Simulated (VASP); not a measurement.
# C in VASP: single point with PBEsol+D4

Aim: the single point of C with PBEsol+D4.

Program: VASP 6.6.1. These are calculated values, not measurements. Logs are shortened: lines on timing, memory, paths and dates and some standing lists are left out, and cuts for length are marked.

## Step 1: The cell of the first run

The cell holds a slab with vacuum, 8 atoms: a = 4.914 Å, b = 4.914 Å, c = 21.500 Å, α = 90.00°, β = 90.00°, γ = 120.00°.

## Step 2: Single point, PBEsol+D4

File INCAR:

```
PREC = Accurate
ENCUT = 520
EDIFF = 1E-6
ISMEAR = 0
SIGMA = 0.04
LREAL = False
LASPH = True
NELM = 120
ALGO = Normal
ISIF = 2
LWAVE = False
LCHARG = True
LDIPOL = True
IDIPOL = 3
DIPOL = 0.5 0.5 0.699
GGA = PS
IVDW = 13
LELF = True
LVHAR = True
LVACPOTAV = True
NBANDS = 26
GGA_COMPAT = False
NELMDL = -8
```

File KPOINTS:

```
regular mesh
0
Gamma
  9 9 1
```

File POSCAR:

```
C
1.0
    4.9137361002      0.0000000000      0.0000000000
   -2.4568680501      4.2554202903      0.0000000000
    0.0000000000      0.0000000000     21.4996809387
C
8
Direct
    0.4999596539      0.6665590303      0.6989510440
    0.4999327097      0.1667070128      0.6989510440
    1.0000000000      0.6666666667      0.6987601976
    1.0001076364      0.1667339569      0.6989510440
    0.6665590303      0.4999596539      0.6989510440
    0.6666666667      1.0000000000      0.6987601976
    0.1667070128      0.4999327097      0.6989510440
    0.1667339569      1.0001076364      0.6989510440
```

Potentials or basis: VASP PAW PBE potentials, release 64 (C).

The run is started by

```sh
cat potpaw_PBE.64/C/POTCAR > POTCAR
mpirun -np 1 vasp_std > vasp.out
```

OUTCAR:

```text
PREC = Accurate
   ENCUT = 520
   EDIFF = 1E-6
   ISMEAR = 0
   LREAL = False
   LASPH = True
   NELM = 120
   ISIF = 2
   GGA = PS
   IVDW = 13
   NELMDL = -8

 ion  position               nearest neighbor table
   1  0.500  0.667  0.699-   5 1.42   7 1.42   6 1.42
   2  0.500  0.167  0.699-   8 1.42   5 1.42   6 1.42
   3  0.000  0.667  0.699-   5 1.42   8 1.42   7 1.42
   4  0.000  0.167  0.699-   7 1.42   8 1.42   6 1.42
   5  0.667  0.500  0.699-   1 1.42   2 1.42   3 1.42
   6  0.667  0.000  0.699-   4 1.42   1 1.42   2 1.42
   7  0.167  0.500  0.699-   4 1.42   1 1.42   3 1.42
   8  0.167  0.000  0.699-   2 1.42   4 1.42   3 1.42

  LATTYP: Found a hexagonal cell.
 ALAT       =     4.9137361002
 C/A-ratio  =     4.3754244225

  Lattice vectors:

 A1 = (   4.9137361002,   0.0000000000,   0.0000000000)
 A2 = (  -2.4568680501,   4.2554202903,   0.0000000000)
 A3 = (   0.0000000000,   0.0000000000,  21.4996809387)

Analysis of symmetry for initial positions (statically):
=====================================================================
 Subroutine PRICEL returns:
 Original cell was already a primitive cell.

 Routine SETGRP: Setting up the symmetry group for a
 hexagonal supercell.

 Subroutine GETGRP returns: Found  6 space group operations
 (whereof  2 operations were pure point group operations)
 out of a pool of 24 trial point group operations.

The static configuration has the point symmetry C_1h.
 The point group associated with its full space group is C_3v.

Analysis of symmetry for dynamics (positions and initial velocities):
=====================================================================
 Subroutine PRICEL returns:
 Original cell was already a primitive cell.

 Routine SETGRP: Setting up the symmetry group for a
 hexagonal supercell.

 Subroutine GETGRP returns: Found  6 space group operations
 (whereof  2 operations were pure point group operations)
 out of a pool of 24 trial point group operations.

The dynamic configuration has the point symmetry C_1h.
 The point group associated with its full space group is C_3v.

 Subroutine INISYM returns: Found  6 space group operations
 (whereof  2 operations are pure point group operations),
 and found     1 'primitive' translations

----------------------------------------------------------------------------------------

                                     Primitive cell

  volume of cell :     449.5586

  direct lattice vectors                    reciprocal lattice vectors
     4.913736100  0.000000000  0.000000000     0.203511133  0.117497207  0.000000000
    -2.456868050  4.255420290  0.000000000     0.000000000  0.234994415  0.000000000
     0.000000000  0.000000000 21.499680939     0.000000000  0.000000000  0.046512318

  length of vectors
     4.913736100  4.913736100 21.499680939     0.234994415  0.234994415  0.046512318

  position of ions in fractional coordinates (direct lattice)
     0.499959654  0.666559030  0.698951044
     0.499932710  0.166707013  0.698951044
     1.000000000  0.666666667  0.698760198
     0.000107636  0.166733957  0.698951044
     0.666559030  0.499959654  0.698951044
     0.666666667  0.000000000  0.698760198
     0.166707013  0.499932710  0.698951044
     0.166733957  0.000107636  0.698951044

  ion indices of the primitive-cell ions
   primitive index   ion index
                 1           1
                 2           2
                 3           3
                 4           4
                 5           5
                 6           6
                 7           7
                 8           8

----------------------------------------------------------------------------------------

 KPOINTS: regular mesh

Automatic generation of k-mesh.
 Grid dimensions read from file:
 generate k-points for:    9    9    1

 Generating k-lattice:

  Cartesian coordinates                     Fractional coordinates (reciprocal lattice)
     0.022612348  0.013055245  0.000000000     0.111111111 -0.000000000  0.000000000
     0.000000000  0.026110491  0.000000000     0.000000000  0.111111111  0.000000000
     0.000000000  0.000000000  0.046512318     0.000000000  0.000000000  1.000000000

  Length of vectors
     0.026110491  0.026110491  0.046512318

  Shift w.r.t. Gamma in fractional coordinates (k-lattice)
     0.000000000  0.000000000  0.000000000

 Subroutine IBZKPT returns following result:
 ===========================================

 Found     12 irreducible k-points:

 Following reciprocal coordinates:
            Coordinates               Weight
  0.000000  0.000000  0.000000      1.000000
  0.111111 -0.000000  0.000000      6.000000
  0.222222 -0.000000  0.000000      6.000000
  0.333333 -0.000000  0.000000      6.000000
  0.444444 -0.000000  0.000000      6.000000
  0.111111  0.111111  0.000000      6.000000
  0.222222  0.111111  0.000000     12.000000
  0.333333  0.111111  0.000000     12.000000
  0.444444  0.111111  0.000000      6.000000
  0.222222  0.222222  0.000000      6.000000
  0.333333  0.222222  0.000000     12.000000
  0.333333  0.333333  0.000000      2.000000
   k-points           NKPTS =     12   k-points in BZ     NKDIM =     12   number of bands    NBANDS=     26
   number of dos      NEDOS =    301   number of ions     NIONS =      8
   total plane-waves  NPLWV = 256000
   dimension x,y,z NGX =    40 NGY =   40 NGZ =  160
   dimension x,y,z NGXF=    80 NGYF=   80 NGZF=  320
   ions per type =               8
   NGX,Y,Z   is equivalent  to a cutoff of  13.53, 13.53, 12.37 a.u.
   NGXF,Y,Z  is equivalent  to a cutoff of  27.07, 27.07, 24.74 a.u.
 SYSTEM =  unknown system
   PREC   = accura    normal or accurate (medium, high low for compatibility)
   ISTART =      0    job   : 0-new  1-cont  2-samecut
   ICHARG =      2    charge: 1-file 2-atom 10-const
   ISPIN  =      1    spin polarized calculation?
   LNONCOLLINEAR =      F non collinear calculations
   LSORBIT =      F    spin-orbit coupling
   LASPH  =      T    aspherical Exc in radial PAW
   ENCUT  =  520.0 eV  38.22 Ry    6.18 a.u.   9.14  9.14 39.98*2*pi/ulx,y,z
   NELM   =    120;   NELMIN=  2; NELMDL= -8     # of ELM steps
   EDIFF  = 0.1E-05   stopping-criterion for ELM
   LREAL  =      F    real-space projection
   EDIFFG = 0.1E-04   stopping-criterion for IOM
   NSW    =      0    number of steps for IOM
   IBRION =     -1    ionic relax: 0-MD 1-quasi-New 2-CG
   NFREE  =      0    steps in history (QN), initial steepest desc. (CG)
   ISIF   =      2    stress and relaxation
   ISYM   =      2    0-nonsym 1-usesym 2-fastsym
   POTIM  = 0.5000    time-step for ionic-motion
   TEBEG  =    0.0;   TEEND  =   0.0 temperature during run
   PSTRESS=    0.0 pullay stress
   NELECT =      32.0000    total number of electrons
   NUPDOWN=      -1.0000    fix difference up-down
   EMIN   =  10.00;   EMAX   =-10.00  energy-range for DOS
   EFERMI =   0.00;   METHOD = LEGACY
   ISMEAR =     0;   SIGMA  =   0.04  broadening in eV -4-tet -1-fermi 0-gaus
   EFERMI_NEDOS =   21; number of points for ismear=-14 and -15
   IALGO  =     38    algorithm
   IMIX   =      4    mixing-type and parameters
     AMIX     =   0.40;   BMIX     =  1.00
     AMIX_MAG =   1.60;   BMIX_MAG =  1.00
  volume/ion in A,a.u.               =      56.19       379.22
  Fermi-wavevector in a.u.,A,eV,Ry     =   0.678468  1.282119  6.263018  0.460319
  Thomas-Fermi vector in A             =   1.756380
   LORBIT       =      0    0 simple, 1 ext, 2 COOP (PROOUT), +10 PAW based schemes
   GGA     = PS    functional components
   LHFCALC =     F    Hartree Fock is set to
   AEXX    =    0.0000 exact exchange contribution
   IVDW    =    13    specifies the selected vdW correction
   LEPSILON=     F    determine dielectric tensor
   LRPA    =     F    only Hartree local field effects (RPA)
 non-spin polarized calculation
 Gauss-broadening in eV      SIGMA  =   0.04
  energy-cutoff  :      520.00
  volume of cell :      449.56
 maximum number of plane-waves:     12134
 NGX is ok and might be reduce to    40

 dipolmoment           0.000000      0.000000      0.000003 electrons x Angstroem

 number of electron      32.0000000 magnetization

 dipolmoment           0.000000      0.000000     -0.000002 electrons x Angstroem

 Free energy of the ion-electron system (eV)
  ---------------------------------------------------
  ext. energy  EPLUGINS =         0.00000000
  ---------------------------------------------------
  free energy    TOTEN  =       -77.12717560 eV

  energy without entropy =      -77.12606115  energy(sigma->0) =      -77.12661838

 E-fermi :  -2.8913     XC(G=0):  -2.0228

 val. band max:       -2.8912573951   @ k =   0.3333   0.3333   0.0000
 cond. band min:      -2.8912573320   @ k =   0.3333   0.3333   0.0000
 fundamental gap:      0.0000000632
 Fermi energy:        -2.8912573635

 k-point     1 :       0.0000    0.0000    0.0000
  band No.  band energies     occupation
      1     -22.4647      2.00000
      2     -17.1414      2.00000
      3     -17.1414      2.00000
      4     -17.1311      2.00000
      5     -16.2048      2.00000
      6     -16.1986      2.00000
[... 18 lines left out ...]
     25       4.1260      0.00000
     26       4.6325      0.00000

 k-point     2 :       0.1111   -0.0000    0.0000
  band No.  band energies     occupation
      1     -22.3912      2.00000
      2     -17.9321      2.00000
      3     -17.3841      2.00000
      4     -17.3794      2.00000
      5     -15.8363      2.00000
      6     -15.8343      2.00000
[... 18 lines left out ...]
     25       4.2266      0.00000
     26       4.7352      0.00000

 k-point     3 :       0.2222   -0.0000    0.0000
  band No.  band energies     occupation
      1     -22.1712      2.00000
      2     -18.9466      2.00000
      3     -17.7355      2.00000
      4     -17.7321      2.00000
      5     -15.1265      2.00000
      6     -15.1255      2.00000
[... 18 lines left out ...]
     25       4.5281      0.00000
     26       5.0272      0.00000

 k-point     4 :       0.3333   -0.0000    0.0000
  band No.  band energies     occupation
      1     -21.8055      2.00000
      2     -19.8600      2.00000
      3     -17.9950      2.00000
      4     -17.9922      2.00000
      5     -14.3063      2.00000
      6     -14.3052      2.00000
[... 18 lines left out ...]
     25       4.0405      0.00000
     26       4.8928      0.00000

 k-point     5 :       0.4444   -0.0000    0.0000
  band No.  band energies     occupation
      1     -21.2963      2.00000
      2     -20.6462      2.00000
      3     -18.1288      2.00000
      4     -18.1262      2.00000
      5     -13.5498      2.00000
      6     -13.5484      2.00000
[... 18 lines left out ...]
     25       3.9332      0.00000
     26       4.0499      0.00000

 k-point     6 :       0.1111    0.1111    0.0000
  band No.  band energies     occupation
      1     -22.2445      2.00000
      2     -18.4004      2.00000
      3     -18.3946      2.00000
      4     -16.9506      2.00000
      5     -16.0118      2.00000
      6     -14.6083      2.00000
[... 79 lines left out ...]
 k-point     9 :       0.4444    0.1111    0.0000
  band No.  band energies     occupation
      1     -20.9373      2.00000
      2     -20.9317      2.00000
      3     -19.0190      2.00000
      4     -17.2040      2.00000
      5     -14.1673      2.00000
      6     -12.6637      2.00000
[... 18 lines left out ...]
     25       4.3054      0.00000
     26       4.3089      0.00000

 k-point    10 :       0.2222    0.2222    0.0000
  band No.  band energies     occupation
      1     -21.5870      2.00000
      2     -19.6515      2.00000
      3     -19.6458      2.00000
      4     -16.3894      2.00000
      5     -15.5039      2.00000
      6     -12.4341      2.00000
[... 18 lines left out ...]
     25       4.3483      0.00000
     26       4.3489      0.00000

 k-point    11 :       0.3333    0.2222    0.0000
  band No.  band energies     occupation
      1     -21.0792      2.00000
      2     -20.4313      2.00000
      3     -19.7907      2.00000
      4     -16.2502      2.00000
      5     -14.9970      2.00000
      6     -13.1000      2.00000
[... 18 lines left out ...]
     25       4.1546      0.00000
     26       4.2380      0.00000

 k-point    12 :       0.3333    0.3333    0.0000
  band No.  band energies     occupation
      1     -20.5088      2.00000
      2     -20.5004      2.00000
      3     -20.5004      2.00000
      4     -15.4584      2.00000
      5     -15.4584      2.00000
      6     -13.5757      2.00000
[... 18 lines left out ...]
     25       3.9936      0.00000
     26       3.9936      0.00000

------------------------ aborting loop because EDIFF is reached ----------------------------------------

  DFT-D4 for vdW energy calculation

  Edisp (eV):   -0.39112

  FORCE on cell =-STRESS in cart. coord.  units (eV):
  Direction    XX          YY          ZZ          XY          YZ          ZX
  --------------------------------------------------------------------------------------
  -------------------------------------------------------------------------------------
  Total       0.49317     0.49317    -0.04393     0.00000     0.00000     0.00000
  in kB       1.75760     1.75760    -0.15655     0.00000     0.00000     0.00000
  external pressure =        1.12 kB  Pullay stress =        0.00 kB

 VOLUME and BASIS-vectors are now :
 -----------------------------------------------------------------------------
  energy-cutoff  :      520.00
  volume of cell :      449.56
      direct lattice vectors                 reciprocal lattice vectors
     4.913736100  0.000000000  0.000000000     0.203511133  0.117497207  0.000000000
    -2.456868050  4.255420290  0.000000000     0.000000000  0.234994415  0.000000000
     0.000000000  0.000000000 21.499680939     0.000000000  0.000000000  0.046512318

 POSITION                                       TOTAL-FORCE (eV/Angst)
 -----------------------------------------------------------------------------------
      0.81902      2.83649     15.02722        -0.005938      0.037783     -0.017860
      2.04696      0.70941     15.02722         0.035690     -0.013749     -0.017860
     -1.63791      2.83695     15.02312        -0.000000      0.000000      0.053581
     -0.40911      0.70952     15.02722        -0.029752     -0.024034     -0.017860
      2.04696      2.12754     15.02722         0.035690      0.013749     -0.017860
      3.27582      0.00000     15.02312        -0.000000     -0.000000      0.053581
     -0.40911      2.12742     15.02722        -0.029752      0.024034     -0.017860
      0.81902      0.00046     15.02722        -0.005938     -0.037783     -0.017860
 -----------------------------------------------------------------------------------
    total drift:                                0.000043      0.000075      0.000344

  FREE ENERGIE OF THE ION-ELECTRON SYSTEM (eV)
  ---------------------------------------------------
  free  energy   TOTEN  =       -77.5182962771 eV

  energy  without entropy=      -77.5171818285  energy(sigma->0) =      -77.51773905

 vacuum level on the upper side and lower side of the slab         1.408         1.408
```

It took 3.8 min on 1 thread of Intel Xeon 8481C, shared host; peak memory 0.59 GiB.

Results:

```
Free energy                : -77.5183 eV
Largest force              : 0.054 eV/Å
Band gap on the k mesh     : zero (filled and empty bands touch)
Dispersion energy per atom : -0.049 eV
```

Forces on the atoms (eV/Å):
```
C   -0.006  0.038 -0.018
C    0.036 -0.014 -0.018
C    0.000  0.000  0.054
C   -0.030 -0.024 -0.018
C    0.036  0.014 -0.018
C    0.000  0.000  0.054
C   -0.030  0.024 -0.018
C   -0.006 -0.038 -0.018
```

Levels at points of the mesh, in eV from the Fermi level:
```
           k point  band 14  band 15  band 16  band 17  band 18  band 19
(0.00, 0.00, 0.00)    -2.39    -2.39    -2.38     1.65     1.66     1.66
```

Caveat: the PAW data sets were made with another functional, which shifts forces and pressure a little.
